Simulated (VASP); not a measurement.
Here is a VASP 6.6.1 calculation.

File INCAR:

```
SYSTEM = P
  PREC = Accurate
  ENCUT = 600
  EDIFF = 1E-7
  ISMEAR = 0
  SIGMA = 0.1
  LREAL = .FALSE.
  LASPH = .TRUE.
  NELM = 60
  ALGO = Normal
  ISIF = 4
  LWAVE = .FALSE.
  LCHARG = .FALSE.
  GGA = PS
  IBRION = 2
  NSW = 50
  EDIFFG = -0.01
```

The input KPOINTS:

```
regular mesh
0
G
  18 18 18
  0 0 0
```

POSCAR

```
P
1.0
    2.4690998330      0.0000000000      0.0000000000
    0.0000000000      2.4690998330      0.0000000000
    0.0000000000      0.0000000000      2.4691224659
P
1
Direct
    0.0000000000      0.0000000000      0.0000000000
```

Potentials or basis: VASP PAW PBE potentials, release 64 (P).

Run with:

```bash
$ cat potpaw_PBE.64/P/POTCAR > POTCAR
$ mpirun -np 1 vasp_std > vasp.out
```

Question: What does it give for the band gap on the k mesh?

Answer: Zero (an odd number of electrons rules out a gap without spin polarisation).

Final structure:
```
P
1.0
     2.46910    0.00000    0.00000
     0.00000    2.46910    0.00000
     0.00000    0.00000    2.46912
P
1
Direct
  0.00000 0.00000 0.00000
```

Caveat: an odd number of electrons without spin polarisation forces a metal; a magnetic or distorted state may lie lower.

Cost: the PBEsol cell relaxation behind this took 22 s on one MPI rank of Intel Xeon 8259CL. The host was shared with other jobs.
